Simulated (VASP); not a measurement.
# MoSeS in VASP: further runs

The runs below take MoSeS through single point, with PBE, r2SCAN.

Program: VASP 6.6.1. These are calculated values, not measurements. Logs are shortened: lines on timing, memory, paths and dates and some standing lists are left out, and cuts for length are marked.

### 1 The cell of the first run

The cell holds a slab with vacuum, 3 atoms: a = 3.253 Å, b = 3.253 Å, c = 30.291 Å, α = 90.00°, β = 90.00°, γ = 120.00°.

### 2 Single point, PBE

File INCAR:

```
PREC = Accurate
ENCUT = 400
EDIFF = 1E-6
ISMEAR = -1
SIGMA = 0.02
LREAL = F
LASPH = T
NELM = 120
ALGO = Normal
ISIF = 2
LWAVE = F
LCHARG = T
LDIPOL = T
IDIPOL = 3
DIPOL = 0.5 0.5 0.297
GGA = PE
LELF = T
LVHAR = T
LVACPOTAV = T
NBANDS = 20
GGA_COMPAT = F
NELMDL = -8
```

File KPOINTS:

```
Automatic mesh
0
Gamma
  9 9 1
```

File POSCAR:

```
MoSeS
1.0
    3.2525386376      0.0000000000      0.0000000000
   -1.6262693188      2.8167810870      0.0000000000
    0.0000000000      0.0000000000     30.2913619384
Mo S Se
1 1 1
Direct
    0.0000000000      0.0000000000      0.2996197720
    0.3333333333      0.6666666667      0.3495396330
    0.6666666667      0.3333333333      0.2421838122
```

Potentials or basis: VASP PAW PBE potentials, release 64 (Mo_sv, S, Se).

Command:

```sh
cat potpaw_PBE.64/Mo_sv/POTCAR potpaw_PBE.64/S/POTCAR potpaw_PBE.64/Se/POTCAR > POTCAR
mpirun -np 1 vasp_std > vasp.out
```

OUTCAR:

```text
PREC = Accurate
   ENCUT = 400
   EDIFF = 1E-6
   ISMEAR = -1
   LREAL = F
   LASPH = T
   NELM = 120
   ISIF = 2
   GGA = PE
   NELMDL = -8

 ion  position               nearest neighbor table
   1  0.000  0.000  0.300-   2 2.41   2 2.41   2 2.41   3 2.56   3 2.56   3 2.56
   2  0.333  0.667  0.350-   1 2.41   1 2.41   1 2.41
   3  0.667  0.333  0.242-   1 2.56   1 2.56   1 2.56

  LATTYP: Found a hexagonal cell.
 ALAT       =     3.2525386376
 C/A-ratio  =     9.3131443815

  Lattice vectors:

 A1 = (   3.2525386376,   0.0000000000,   0.0000000000)
 A2 = (  -1.6262693188,   2.8167810870,   0.0000000000)
 A3 = (   0.0000000000,   0.0000000000,  30.2913619384)

Analysis of symmetry for initial positions (statically):
=====================================================================
 Subroutine PRICEL returns:
 Original cell was already a primitive cell.

 Routine SETGRP: Setting up the symmetry group for a
 hexagonal supercell.

 Subroutine GETGRP returns: Found  6 space group operations
 (whereof  6 operations were pure point group operations)
 out of a pool of 24 trial point group operations.

The static configuration has the point symmetry C_3v.

Analysis of symmetry for dynamics (positions and initial velocities):
=====================================================================
 Subroutine PRICEL returns:
 Original cell was already a primitive cell.

 Routine SETGRP: Setting up the symmetry group for a
 hexagonal supercell.

 Subroutine GETGRP returns: Found  6 space group operations
 (whereof  6 operations were pure point group operations)
 out of a pool of 24 trial point group operations.

The dynamic configuration has the point symmetry C_3v.

 Subroutine INISYM returns: Found  6 space group operations
 (whereof  6 operations are pure point group operations),
 and found     1 'primitive' translations

----------------------------------------------------------------------------------------

                                     Primitive cell

  volume of cell :     277.5200

  direct lattice vectors                    reciprocal lattice vectors
[... 73 lines left out ...]
   LASPH  =      T    aspherical Exc in radial PAW
   ENCUT  =  400.0 eV  29.40 Ry    5.42 a.u.   5.30  5.30 49.40*2*pi/ulx,y,z
   NELM   =    120;   NELMIN=  2; NELMDL= -8     # of ELM steps
   EDIFF  = 0.1E-05   stopping-criterion for ELM
   LREAL  =      F    real-space projection
   EDIFFG = 0.1E-04   stopping-criterion for IOM
   NSW    =      0    number of steps for IOM
   IBRION =     -1    ionic relax: 0-MD 1-quasi-New 2-CG
   NFREE  =      0    steps in history (QN), initial steepest desc. (CG)
   ISIF   =      2    stress and relaxation
   ISYM   =      2    0-nonsym 1-usesym 2-fastsym
   POTIM  = 0.5000    time-step for ionic-motion
   TEBEG  =    0.0;   TEEND  =   0.0 temperature during run
   PSTRESS=    0.0 pullay stress
   NELECT =      26.0000    total number of electrons
   NUPDOWN=      -1.0000    fix difference up-down
   EMIN   =  10.00;   EMAX   =-10.00  energy-range for DOS
   EFERMI =   0.00;   METHOD = LEGACY
   ISMEAR =    -1;   SIGMA  =   0.02  broadening in eV -4-tet -1-fermi 0-gaus
   EFERMI_NEDOS =   21; number of points for ismear=-14 and -15
   IALGO  =     38    algorithm
   IMIX   =      4    mixing-type and parameters
     AMIX     =   0.40;   BMIX     =  1.00
     AMIX_MAG =   1.60;   BMIX_MAG =  1.00
  volume/ion in A,a.u.               =      92.51       624.27
  Fermi-wavevector in a.u.,A,eV,Ry     =   0.743535  1.405077  7.521894  0.552844
  Thomas-Fermi vector in A             =   1.838673
   LORBIT       =      0    0 simple, 1 ext, 2 COOP (PROOUT), +10 PAW based schemes
   GGA     = PE    functional components
   LHFCALC =     F    Hartree Fock is set to
   AEXX    =    0.0000 exact exchange contribution
   IVDW    =     0    specifies the selected vdW correction
   LEPSILON=     F    determine dielectric tensor
   LRPA    =     F    only Hartree local field effects (RPA)
 non-spin polarized calculation
  energy-cutoff  :      400.00
  volume of cell :      277.52
 maximum number of plane-waves:      5075
 NGX is ok and might be reduce to    24
   NGX = 11   NGY = 11   NGZ = 99

 dipolmoment           0.000000      0.000000     -0.000001 electrons x Angstroem

 number of electron      26.0000003 magnetization

 dipolmoment           0.000000      0.000000      0.030486 electrons x Angstroem

 Free energy of the ion-electron system (eV)
  ---------------------------------------------------
  ext. energy  EPLUGINS =         0.00000000
  ---------------------------------------------------
  free energy    TOTEN  =       -20.14769360 eV

  energy without entropy =      -20.14541642  energy(sigma->0) =      -20.14655501

 E-fermi :  -2.2293     XC(G=0):  -2.5925

 val. band max:       -2.6050541507   @ k =   0.3333   0.2222   0.0000
 cond. band min:      -2.2095451533   @ k =   0.2222   0.2222   0.0000
 fundamental gap:      0.3955089974
 Fermi energy:        -2.2292847617

 k-point     1 :       0.0000    0.0000    0.0000
  band No.  band energies     occupation
      1     -64.0450      2.00000
      2     -38.1103      2.00000
      3     -38.0525      2.00000
      4     -38.0525      2.00000
      5     -17.3053      2.00000
      6     -16.1378      2.00000
[... 265 lines left out ...]
     19       5.3938      0.00000
     20       5.5283      0.00000

------------------------ aborting loop because EDIFF is reached ----------------------------------------

  FORCE on cell =-STRESS in cart. coord.  units (eV):
  Direction    XX          YY          ZZ          XY          YZ          ZX
  --------------------------------------------------------------------------------------
  -------------------------------------------------------------------------------------
  Total       -0.0415884     -0.0415884      0.9258991     -0.0000000     -0.0000000      0.0000000
  in kB       -0.2400980     -0.2400980      5.3453962     -0.0000000     -0.0000000      0.0000000
  external PRESSURE =       1.6217334 kB  Pullay stress =       0.0000000 kB

 VOLUME and BASIS-vectors are now :
 -----------------------------------------------------------------------------
  energy-cutoff  :      400.00
  volume of cell :      277.52
      direct lattice vectors                 reciprocal lattice vectors
     3.252538638  0.000000000  0.000000000     0.307452151  0.177507582  0.000000000
    -1.626269319  2.816781087  0.000000000     0.000000000  0.355015164  0.000000000
     0.000000000  0.000000000 30.291361938     0.000000000  0.000000000  0.033012712

 POSITION                                       TOTAL-FORCE (eV/Angst)
 -----------------------------------------------------------------------------------
      0.00000      0.00000      9.07589         0.000000     -0.000000      0.078100
     -0.00000      1.87785     10.58803        -0.000000      0.000000      0.280582
      1.62627      0.93893      7.33608        -0.000000     -0.000000     -0.358683
 -----------------------------------------------------------------------------------
    total drift:                               -0.000000      0.000000      0.000783

  FREE ENERGIE OF THE ION-ELECTRON SYSTEM (eV)
  ---------------------------------------------------
  free  energy   TOTEN  =       -20.1476935959 eV

  energy  without entropy=      -20.1454164232  energy(sigma->0) =      -20.14655501

 vacuum level on the upper side and lower side of the slab         2.789         2.187
```

OSZICAR:

```text
N       E                     dE             d eps       ncg     rms          rms(c)
DAV:   1     0.128533897152E+03    0.12853E+03   -0.11772E+04   672   0.794E+02
DAV:   2    -0.860710220089E+01   -0.13714E+03   -0.13205E+03   672   0.184E+02
DAV:   3    -0.213188134692E+02   -0.12712E+02   -0.12593E+02   652   0.499E+01
[... 21 lines left out ...]
DAV:  25    -0.201476871618E+02   -0.13058E-05   -0.35173E-08   428   0.967E-04    0.551E-04
DAV:  26    -0.201476899010E+02   -0.27392E-05   -0.49982E-08   388   0.781E-04    0.425E-04
DAV:  27    -0.201476922605E+02   -0.23595E-05   -0.51919E-08   420   0.603E-04    0.230E-04
DAV:  28    -0.201476933516E+02   -0.10911E-05   -0.18198E-08   396   0.367E-04    0.276E-04
DAV:  29    -0.201476935959E+02   -0.24426E-06   -0.18469E-09   352   0.183E-04
   1 F= -.20147694E+02 E0= -.20146555E+02  d E =-.227717E-02
```

stdout:

```text
POSCAR found type information on POSCAR MoS Se
 POSCAR found :  3 types and       3 ions
 scaLAPACK will be used
 LDA part: xc-table for (Slater+PW92), standard interpolation
 POSCAR, INCAR and KPOINTS ok, starting setup
 FFT: planning ... GRIDC
 FFT: planning ... GRID_SOFT
 FFT: planning ... GRID
 WAVECAR not read
 entering main loop
 -----------------------------------------------------------------------------
|                                                                             |
|           W    W    AA    RRRRR   N    N  II  N    N   GGGG   !!!           |
|           W    W   A  A   R    R  NN   N  II  NN   N  G    G  !!!           |
|           W    W  A    A  R    R  N N  N  II  N N  N  G       !!!           |
|           W WW W  AAAAAA  RRRRR   N  N N  II  N  N N  G  GGG   !            |
|           WW  WW  A    A  R   R   N   NN  II  N   NN  G    G                |
|           W    W  A    A  R    R  N    N  II  N    N   GGGG   !!!           |
|                                                                             |
|     Did not find any points to average over, which means that no vacuum     |
|     field-free region was found. Please increase the size of  your cell     |
|     in the dimension of the dipole correction to obtain accurate            |
|     workfunction values.                                                    |
|                                                                             |
 -----------------------------------------------------------------------------
```

It took 85 s on 1 thread of Intel Xeon (Emerald Rapids), shared host; peak memory 0.34 GiB.

Results:

| Item | Value |
| --- | --- |
| Free energy | -20.1477 eV |
| Largest force | 0.359 eV/Å |
| Band gap on the k mesh | zero (bands 13 and 14 overlap by 0.19 eV) |

Forces in eV/Å, atoms in the order of the input:
```
Mo   0.000  0.000  0.078
S    0.000  0.000  0.281
Se   0.000  0.000 -0.359
```

### 3 Single point, r2SCAN

POSCAR is that of step 2.

File INCAR.step1:

```
  PREC = Accurate
  ENCUT = 440
  ISMEAR = -1
  SIGMA = 0.02
  LREAL = F
  LASPH = T
  NELM = 120
  LDIPOL = T
  IDIPOL = 3
  DIPOL = 0.5 0.5 0.297
  NBANDS = 20
  GGA = PE
  ALGO = Normal
  EDIFF = 1E-5
  LWAVE = T
  LCHARG = F
  GGA_COMPAT = F
  NELMDL = -8
```

File INCAR.step2:

```
  PREC = Accurate
  ENCUT = 440
  EDIFF = 1E-6
  ISMEAR = -1
  SIGMA = 0.02
  LREAL = F
  LASPH = T
  NELM = 120
  ALGO = Normal
  ISIF = 2
  LWAVE = F
  LCHARG = F
  LDIPOL = T
  IDIPOL = 3
  DIPOL = 0.5 0.5 0.297
  METAGGA = R2SCAN
  LMIXTAU = T
  NBANDS = 20
  ISTART = 1
  GGA_COMPAT = F
```

KPOINTS is that of step 2.

Potentials or basis: VASP PAW PBE potentials, release 64 (Mo_sv, S, Se).

Command:

```sh
cat potpaw_PBE.64/Mo_sv/POTCAR potpaw_PBE.64/S/POTCAR potpaw_PBE.64/Se/POTCAR > POTCAR
cp INCAR.step1 INCAR
mpirun -np 1 vasp_std > vasp.out
cp INCAR.step2 INCAR
mpirun -np 1 vasp_std > vasp.out
```

OUTCAR:

```text
PREC = Accurate
   ENCUT = 440
   EDIFF = 1E-6
   ISMEAR = -1
   LREAL = F
   LASPH = T
   NELM = 120
   ISIF = 2
   METAGGA = R2SCAN
   ISTART = 1

 ion  position               nearest neighbor table
   1  0.000  0.000  0.300-   2 2.41   2 2.41   2 2.41   3 2.56   3 2.56   3 2.56
   2  0.333  0.667  0.350-   1 2.41   1 2.41   1 2.41
   3  0.667  0.333  0.242-   1 2.56   1 2.56   1 2.56

  LATTYP: Found a hexagonal cell.
 ALAT       =     3.2525386376
 C/A-ratio  =     9.3131443815

[... 458 lines left out ...]
  FORCE on cell =-STRESS in cart. coord.  units (eV):
  Direction    XX          YY          ZZ          XY          YZ          ZX
  --------------------------------------------------------------------------------------
  -------------------------------------------------------------------------------------
  Total        0.0673662      0.0673662     -0.0650075     -0.0000000     -0.0000000      0.0000000
  in kB        0.3889184      0.3889184     -0.3753012     -0.0000000     -0.0000000      0.0000000
  external PRESSURE =       0.1341785 kB  Pullay stress =       0.0000000 kB

 VOLUME and BASIS-vectors are now :
 -----------------------------------------------------------------------------
  energy-cutoff  :      440.00
  volume of cell :      277.52
      direct lattice vectors                 reciprocal lattice vectors
     3.252538638  0.000000000  0.000000000     0.307452151  0.177507582  0.000000000
    -1.626269319  2.816781087  0.000000000     0.000000000  0.355015164  0.000000000
     0.000000000  0.000000000 30.291361938     0.000000000  0.000000000  0.033012712

 POSITION                                       TOTAL-FORCE (eV/Angst)
 -----------------------------------------------------------------------------------
      0.00000      0.00000      9.07589         0.000000     -0.000000     -0.032066
     -0.00000      1.87785     10.58803         0.000000      0.000000      0.012476
      1.62627      0.93893      7.33608        -0.000000     -0.000000      0.019590
 -----------------------------------------------------------------------------------
    total drift:                               -0.000000     -0.000000     -0.000210

  FREE ENERGIE OF THE ION-ELECTRON SYSTEM (eV)
  ---------------------------------------------------
  free  energy   TOTEN  =       -50.1098035815 eV

  energy  without entropy=      -50.1084852309  energy(sigma->0) =      -50.10914441

 vacuum level on the upper side and lower side of the slab         2.785         2.197
```

It took 4.4 min on 1 thread of Intel Xeon 8481C, shared host; peak memory 0.41 GiB.

What came out:

| Property | Result |
| --- | --- |
| Free energy | -50.1098 eV |
| Largest force | 0.032 eV/Å |
| Band gap on the k mesh | zero (bands 13 and 14 overlap by 0.30 eV) |

Forces on the atoms (eV/Å):
```
Mo   0.000  0.000 -0.032
S    0.000  0.000  0.012
Se   0.000  0.000  0.020
```

Levels at points of the mesh, in eV from the Fermi level:
```tsv
k point	band 9	band 10	band 11	band 12	band 13	band 14	band 15	band 16	band 17	band 18
(0.00, 0.00, 0.00)	-4.01	-3.33	-1.03	-1.03	-0.94	-0.03	-0.03	3.33	3.33	4.40
```

Caveat: the PAW data sets were made with another functional, which shifts forces and pressure a little.

The gap in the log of VASP goes by the Fermi energy; the results here count the filled bands.